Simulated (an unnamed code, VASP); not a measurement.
# TaBr2 in VASP and in the unnamed code

```
Ta Br
1.0
     0.00000    3.48400    3.48400
     3.48400    0.00000    3.48400
     3.48400    3.48400    0.00000
Ta Br
1 2
Cartesian
  0.0000 0.0000 0.0000
  1.7420 1.7420 1.7420
  5.2260 5.2260 5.2260
```

Alike in both runs: task single point; functional r2SCAN; k mesh 8 × 8 × 8; no spin polarisation.

|  | VASP | unnamed code |
| --- | --- | --- |
| version | VASP 6.6.1 | unnamed code |
| potentials or method | VASP PAW PBE potentials, release 64 (Ta_pv, Br) | PAW plane waves |
| plane-wave cutoff (eV) | 550 | 500 |
| occupations | fermi-dirac, width 0.1 eV | fermi-dirac |
| valence electrons in the cell | 25 | 27 |

The unnamed code gave:

| Item | Value |
| --- | --- |
| pressure (GPa) | -10.5 |

Problem. What did VASP give for the same quantities?

Solution. Pressure (GPa): -10.4.

VASP's potentials were made for PBE, not for r2SCAN. VASP's potentials hold 25 valence electrons a cell and the unnamed code's 27, so a difference there can come from the potentials and not from the codes.

Spin-orbit coupling is off throughout.
